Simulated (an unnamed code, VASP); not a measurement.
## One calculation of Tl, two programs

INCAR

```
ALGO     = Fast           # electronic algorithm
EDIFF    = 1E-6           # SCF threshold, eV
ENCUT    = 520            # plane-wave cutoff, eV
GGA      = PE             # functional
ISIF     = 2              # what is computed and relaxed
ISMEAR   = 0              # smearing method
IVDW     = 12             # dispersion correction
LASPH    = True           # aspherical terms in the spheres
LCHARG   = False          # write CHGCAR
LREAL    = False          # projectors in reciprocal space
LWAVE    = False          # write WAVECAR
NBANDS   = 12             # bands
NELM     = 100            # most SCF steps
PREC     = Accurate       # precision mode
SIGMA    = 0.15           # smearing width, eV
```

The input KPOINTS:

```
k-points
0
Gamma
  16 16 16
```

File POSCAR:

```
Tl
1.0
    0.0000000000      2.4663412330      2.4663412330
    2.4663412330      0.0000000000      2.4663412330
    2.4663412330      2.4663412330      0.0000000000
Tl
1
Direct
    0.0000000000      0.0000000000      0.0000000000
```

Input for the unnamed code:

```yaml
crystal:
  lattice:
    - [0.0, 2.466341233, 2.466341233]
    - [2.466341233, 0.0, 2.466341233]
    - [2.466341233, 2.466341233, 0.0]
  atoms:
    - { symbol: Tl, position: [0.0, 0.0, 0.0] }
basis:
  ecutwfc: 420
kpoints:
  mp_grid: { grid: [16, 16, 16] }
hamiltonian:
  xc: pbe
  dispersion: d3bj
scf:
  occupations: { method: gaussian, width: 0.15 }
output:
  forces: true
  stress: true
  eigenvalues: true
```

Alike in both runs: task single point; functional PBE; dispersion D3(BJ); k mesh 16 × 16 × 16; occupations gaussian, width 0.15 eV; no spin polarisation.

|  | VASP | unnamed code |
| --- | --- | --- |
| version | VASP 6.6.1 | unnamed code |
| potentials or method | VASP PAW PBE potentials, release 64 (Tl_d) | scalar-relativistic, plane waves, PAW |
| plane-wave cutoff (eV) | 520 | 420 |
| valence electrons in the cell | 13 | 13 |

```csv
,VASP,unnamed code,unnamed code less VASP
gap on the k mesh at the Fermi level (eV),none,none,-
pressure (GPa),-0.8,-0.8,+0.05
```

A gap of «none» marks a metal or a gap that the smearing closes.

Spin-orbit coupling is off throughout.
